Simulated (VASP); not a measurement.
# Ge (Fd-3m) in VASP: single point with LDA

Aim: the single point of Ge with LDA.

All numbers are computed with VASP 6.6.1; they aren't measurements. Logs are shortened: lines on timing, memory, paths and dates and some standing lists are left out, and cuts for length are marked.

### 1 The cell of the first run

It takes space group Fd-3m (No. 227, cubic). Conventional cell: a = 5.622 Å, b = 5.622 Å, c = 5.622 Å, α = 90.00°, β = 90.00°, γ = 90.00°. Within 3.2 Å of Ge (site symmetry -43m) lie 4 Ge at 2.43 Å.

### 2 Single point, LDA

INCAR reads:

```
PREC = Accurate
ENCUT = 500
EDIFF = 1E-6
ISMEAR = 0
SIGMA = 0.1
LREAL = False
LASPH = True
NELM = 120
ALGO = Normal
ISIF = 2
LWAVE = False
LCHARG = True
LELF = True
LVHAR = True
NBANDS = 21
GGA_COMPAT = False
```

KPOINTS reads:

```
Automatic mesh
0
Gamma
  12 12 12
```

POSCAR reads:

```
Ge
1.0
    0.0000000000      2.8109399903      2.8109399903
    2.8109399903      0.0000000000      2.8109399903
    2.8109399903      2.8109399903      0.0000000000
Ge
2
Direct
    0.0000000000      0.0000000000      0.0000000000
    0.2500000000      0.2500000000      0.2500000000
```

Potentials or basis: VASP PAW LDA potentials, release 64 (Ge_d).

The run is started by

```sh
> cat potpaw_LDA.64/Ge_d/POTCAR > POTCAR
> mpirun -np 1 vasp_std > vasp.out
```

OUTCAR:

```text
PREC = Accurate
   ENCUT = 500
   EDIFF = 1E-6
   ISMEAR = 0
   LREAL = False
   LASPH = True
   NELM = 120
   ISIF = 2

 ion  position               nearest neighbor table
   1  0.000  0.000  0.000-   2 2.43   2 2.43   2 2.43   2 2.43
   2  0.250  0.250  0.250-   1 2.43   1 2.43   1 2.43   1 2.43

  LATTYP: Found a face centered cubic cell.
 ALAT       =     5.6218799806

  Lattice vectors:

 A1 = (   0.0000000000,   2.8109399903,   2.8109399903)
 A2 = (   2.8109399903,   0.0000000000,   2.8109399903)
 A3 = (   2.8109399903,   2.8109399903,   0.0000000000)

Analysis of symmetry for initial positions (statically):
=====================================================================
 Subroutine PRICEL returns:
 Original cell was already a primitive cell.

 Routine SETGRP: Setting up the symmetry group for a
 face centered cubic supercell.

 Subroutine GETGRP returns: Found 48 space group operations
 (whereof 24 operations were pure point group operations)
 out of a pool of 48 trial point group operations.

The static configuration has the point symmetry T_d .
 The point group associated with its full space group is O_h .

Analysis of symmetry for dynamics (positions and initial velocities):
=====================================================================
 Subroutine PRICEL returns:
 Original cell was already a primitive cell.

 Routine SETGRP: Setting up the symmetry group for a
 face centered cubic supercell.

 Subroutine GETGRP returns: Found 48 space group operations
 (whereof 24 operations were pure point group operations)
 out of a pool of 48 trial point group operations.

The dynamic configuration has the point symmetry T_d .
 The point group associated with its full space group is O_h .

 Subroutine INISYM returns: Found 48 space group operations
 (whereof 24 operations are pure point group operations),
 and found     1 'primitive' translations

----------------------------------------------------------------------------------------

                                     Primitive cell

  volume of cell :      44.4206

  direct lattice vectors                    reciprocal lattice vectors
     0.000000000  2.810939990  2.810939990    -0.177876441  0.177876441  0.177876441
     2.810939990  0.000000000  2.810939990     0.177876441 -0.177876441  0.177876441
     2.810939990  2.810939990  0.000000000     0.177876441  0.177876441 -0.177876441

  length of vectors
     3.975269457  3.975269457  3.975269457     0.308091032  0.308091032  0.308091032

  position of ions in fractional coordinates (direct lattice)
     0.000000000  0.000000000  0.000000000
     0.250000000  0.250000000  0.250000000

  ion indices of the primitive-cell ions
   primitive index   ion index
                 1           1
                 2           2

----------------------------------------------------------------------------------------

 KPOINTS: Automatic mesh

Automatic generation of k-mesh.
 Grid dimensions read from file:
 generate k-points for:   12   12   12

 Generating k-lattice:

  Cartesian coordinates                     Fractional coordinates (reciprocal lattice)
    -0.014823037  0.014823037  0.014823037     0.083333333  0.000000000  0.000000000
     0.014823037 -0.014823037  0.014823037     0.000000000  0.083333333  0.000000000
     0.014823037  0.014823037 -0.014823037     0.000000000  0.000000000  0.083333333

  Length of vectors
     0.025674253  0.025674253  0.025674253

  Shift w.r.t. Gamma in fractional coordinates (k-lattice)
     0.000000000  0.000000000  0.000000000

 Subroutine IBZKPT returns following result:
 ===========================================

 Found     72 irreducible k-points:

 Following reciprocal coordinates:
            Coordinates               Weight
  0.000000  0.000000  0.000000      1.000000
  0.083333  0.000000  0.000000      8.000000
  0.166667  0.000000  0.000000      8.000000
  0.250000  0.000000  0.000000      8.000000
  0.333333  0.000000  0.000000      8.000000
  0.416667  0.000000  0.000000      8.000000
[... 16 lines left out ...]
  0.500000  0.166667  0.000000     24.000000
 -0.416667  0.166667  0.000000     24.000000
 [... further k-points ...]
   k-points           NKPTS =     72   k-points in BZ     NKDIM =     72   number of bands    NBANDS=     21
   number of dos      NEDOS =    301   number of ions     NIONS =      2
   total plane-waves  NPLWV =  27000
   dimension x,y,z NGX =    30 NGY =   30 NGZ =   30
   dimension x,y,z NGXF=    60 NGYF=   60 NGZF=   60
   ions per type =               2
   NGX,Y,Z   is equivalent  to a cutoff of  12.55, 12.55, 12.55 a.u.
   NGXF,Y,Z  is equivalent  to a cutoff of  25.09, 25.09, 25.09 a.u.
 SYSTEM =  unknown system
   PREC   = accura    normal or accurate (medium, high low for compatibility)
   ISTART =      0    job   : 0-new  1-cont  2-samecut
   ICHARG =      2    charge: 1-file 2-atom 10-const
   ISPIN  =      1    spin polarized calculation?
   LNONCOLLINEAR =      F non collinear calculations
   LSORBIT =      F    spin-orbit coupling
   LASPH  =      T    aspherical Exc in radial PAW
   ENCUT  =  500.0 eV  36.75 Ry    6.06 a.u.   7.25  7.25  7.25*2*pi/ulx,y,z
   NELM   =    120;   NELMIN=  2; NELMDL= -5     # of ELM steps
   EDIFF  = 0.1E-05   stopping-criterion for ELM
   LREAL  =      F    real-space projection
   EDIFFG = 0.1E-04   stopping-criterion for IOM
   NSW    =      0    number of steps for IOM
   IBRION =     -1    ionic relax: 0-MD 1-quasi-New 2-CG
   NFREE  =      0    steps in history (QN), initial steepest desc. (CG)
   ISIF   =      2    stress and relaxation
   ISYM   =      2    0-nonsym 1-usesym 2-fastsym
   POTIM  = 0.5000    time-step for ionic-motion
   TEBEG  =    0.0;   TEEND  =   0.0 temperature during run
   PSTRESS=    0.0 pullay stress
   NELECT =      28.0000    total number of electrons
   NUPDOWN=      -1.0000    fix difference up-down
   EMIN   =  10.00;   EMAX   =-10.00  energy-range for DOS
   EFERMI =   0.00;   METHOD = LEGACY
   ISMEAR =     0;   SIGMA  =   0.10  broadening in eV -4-tet -1-fermi 0-gaus
   EFERMI_NEDOS =   21; number of points for ismear=-14 and -15
   IALGO  =     38    algorithm
   IMIX   =      4    mixing-type and parameters
     AMIX     =   0.40;   BMIX     =  1.00
     AMIX_MAG =   1.60;   BMIX_MAG =  1.00
  volume/ion in A,a.u.               =      22.21       149.88
  Fermi-wavevector in a.u.,A,eV,Ry     =   1.403673  2.652557 26.807529  1.970298
  Thomas-Fermi vector in A             =   2.526311
   LORBIT       =      0    0 simple, 1 ext, 2 COOP (PROOUT), +10 PAW based schemes
   GGA     = CA    functional components
   LHFCALC =     F    Hartree Fock is set to
   AEXX    =    0.0000 exact exchange contribution
   IVDW    =     0    specifies the selected vdW correction
   LEPSILON=     F    determine dielectric tensor
   LRPA    =     F    only Hartree local field effects (RPA)
 non-spin polarized calculation
 Gauss-broadening in eV      SIGMA  =   0.10
  energy-cutoff  :      500.00
  volume of cell :       44.42
 maximum number of plane-waves:      1158
 NGX is ok and might be reduce to    30

 number of electron      28.0000032 magnetization

 Free energy of the ion-electron system (eV)
  ---------------------------------------------------
  ext. energy  EPLUGINS =         0.00000000
  ---------------------------------------------------
  free energy    TOTEN  =       -10.39086892 eV

  energy without entropy =      -10.39065055  energy(sigma->0) =      -10.39075973

 E-fermi :   4.9441     XC(G=0): -10.3787

 val. band max:        4.9426106386   @ k =   0.0000   0.0000   0.0000
 cond. band min:       5.0363777413   @ k =   0.5000   0.0000   0.0000
 fundamental gap:      0.0937671027
 Fermi energy:         4.9440906907

 k-point     1 :       0.0000    0.0000    0.0000
  band No.  band energies     occupation
      1     -20.0566      2.00000
      2     -20.0566      2.00000
      3     -20.0566      2.00000
      4     -20.0183      2.00000
      5     -20.0183      2.00000
      6     -19.7971      2.00000
[... 13 lines left out ...]
     20      14.5139      0.00000
     21      14.5139      0.00000

 k-point     2 :       0.0833    0.0000    0.0000
  band No.  band energies     occupation
      1     -20.0611      2.00000
      2     -20.0611      2.00000
      3     -20.0554      2.00000
      4     -20.0122      2.00000
      5     -20.0122      2.00000
      6     -19.8040      2.00000
[... 13 lines left out ...]
     20      13.8858      0.00000
     21      13.8858      0.00000

 k-point     3 :       0.1667    0.0000    0.0000
  band No.  band energies     occupation
      1     -20.0691      2.00000
      2     -20.0691      2.00000
      3     -20.0521      2.00000
      4     -20.0000      2.00000
      5     -20.0000      2.00000
      6     -19.8146      2.00000
[... 13 lines left out ...]
     20      13.3003      0.00000
     21      13.3003      0.00000

 k-point     4 :       0.2500    0.0000    0.0000
  band No.  band energies     occupation
      1     -20.0756      2.00000
      2     -20.0756      2.00000
      3     -20.0475      2.00000
      4     -19.9883      2.00000
      5     -19.9883      2.00000
      6     -19.8236      2.00000
[... 13 lines left out ...]
     20      13.2776      0.00000
     21      13.2776      0.00000

 k-point     5 :       0.3333    0.0000    0.0000
  band No.  band energies     occupation
      1     -20.0797      2.00000
      2     -20.0797      2.00000
      3     -20.0429      2.00000
      4     -19.9800      2.00000
      5     -19.9800      2.00000
      6     -19.8294      2.00000
[... 13 lines left out ...]
     20      13.9316      0.00000
     21      13.9316      0.00000
[... 382 lines left out ...]
     20      14.5748      0.00000
     21      15.2822      0.00000

 k-point    22 :       0.4167    0.1667    0.0000
  band No.  band energies     occupation
      1     -20.0955      2.00000
      2     -20.0821      2.00000
      3     -20.0321      2.00000
      4     -19.9694      2.00000
      5     -19.9477      2.00000
      6     -19.8789      2.00000
[... 13 lines left out ...]
     20      15.1742      0.00000
     21      16.1628      0.00000

 k-point    23 :       0.5000    0.1667    0.0000
  band No.  band energies     occupation
      1     -20.0997      2.00000
      2     -20.0858      2.00000
      3     -20.0207      2.00000
      4     -19.9602      2.00000
      5     -19.9515      2.00000
      6     -19.8716      2.00000
[... 13 lines left out ...]
     20      15.9368      0.00000
     21      16.2183      0.00000

 k-point    24 :      -0.4167    0.1667    0.0000
  band No.  band energies     occupation
      1     -20.0999      2.00000
      2     -20.0884      2.00000
      3     -20.0147      2.00000
      4     -19.9612      2.00000
      5     -19.9534      2.00000
      6     -19.8574      2.00000
[... 13 lines left out ...]
     20      14.6442      0.00000
     21      15.2262      0.00000

 [... further k-points ...]

------------------------ aborting loop because EDIFF is reached ----------------------------------------

  FORCE on cell =-STRESS in cart. coord.  units (eV):
  Direction    XX          YY          ZZ          XY          YZ          ZX
  --------------------------------------------------------------------------------------
  -------------------------------------------------------------------------------------
  Total        0.0389800      0.0389800      0.0389800     -0.0000000      0.0000000     -0.0000000
  in kB        1.4059440      1.4059440      1.4059440     -0.0000000      0.0000000     -0.0000000
  external PRESSURE =       1.4059440 kB  Pullay stress =       0.0000000 kB

 VOLUME and BASIS-vectors are now :
 -----------------------------------------------------------------------------
  energy-cutoff  :      500.00
  volume of cell :       44.42
      direct lattice vectors                 reciprocal lattice vectors
     0.000000000  2.810939990  2.810939990    -0.177876441  0.177876441  0.177876441
     2.810939990  0.000000000  2.810939990     0.177876441 -0.177876441  0.177876441
     2.810939990  2.810939990  0.000000000     0.177876441  0.177876441 -0.177876441

 POSITION                                       TOTAL-FORCE (eV/Angst)
 -----------------------------------------------------------------------------------
      0.00000      0.00000      0.00000         0.000000      0.000000      0.000000
      1.40547      1.40547      1.40547        -0.000000     -0.000000     -0.000000
 -----------------------------------------------------------------------------------
    total drift:                                0.000000      0.000000      0.000000

  FREE ENERGIE OF THE ION-ELECTRON SYSTEM (eV)
  ---------------------------------------------------
  free  energy   TOTEN  =       -10.3908689202 eV

  energy  without entropy=      -10.3906505457  energy(sigma->0) =      -10.39075973
```

It took 47 s on 1 thread of Intel Xeon 8481C, shared host; peak memory 0.18 GiB.

Results:

| Item | Value |
| --- | --- |
| Free energy | -10.3909 eV |
| Pressure | 0.1 GPa |
| Band gap on the k mesh | 0.03 eV |

Caveat: the smearing spreads over this small gap.

The gap in the log of VASP goes by the Fermi energy; the results here count the filled bands.